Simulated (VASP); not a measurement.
Runs of VASP 6.6.1 on Mg. The structure is that of space group Im-3m (No. 229), or close to it. The cells are those of the table. 

```tsv
cell	gap on the mesh (eV)	pressure (GPa)
a = 3.202 Å, angles 110.7, 110.7, 107.1°, 1 atom	none	-3.4
a = 3.300 Å, angles 109.4, 109.4, 109.6°, 1 atom	none	(b)
a = 3.212 Å, angles 109.0, 109.0, 110.4°, 1 atom	none	(a)
a = 3.349 Å, angles 108.8, 108.8, 110.8°, 1 atom	none	-5.5
a = 3.251 Å, angles 110.0, 110.0, 108.4°, 1 atom	none	-4.3
```

Alike in all rows: task single point; level PBEsol; potentials or basis VASP PAW PBE potentials, release 64 (Mg); no spin polarisation; k mesh 18 × 18 × 18; cutoff (eV) 520; smearing gaussian 0.15 eV.

Problem. Fill in the values left out.

Solution. (a) -3.6; (b) -5.0.

Caveats: the cell stands under tension; the PAW data sets were made with another functional, which shifts forces and pressure a little.

A gap of «none» marks levels without a gap at the run's occupations.

Run times: 5 timed runs behind this (PBEsol single point) took 18 s to 1.7 min of wall time each (median 41 s), on one MPI rank of various AMD EPYC and Intel Xeon processors. Launch command: `mpirun -np 1 vasp_std > vasp.out`. The hosts were shared with other jobs, which can slow a run.
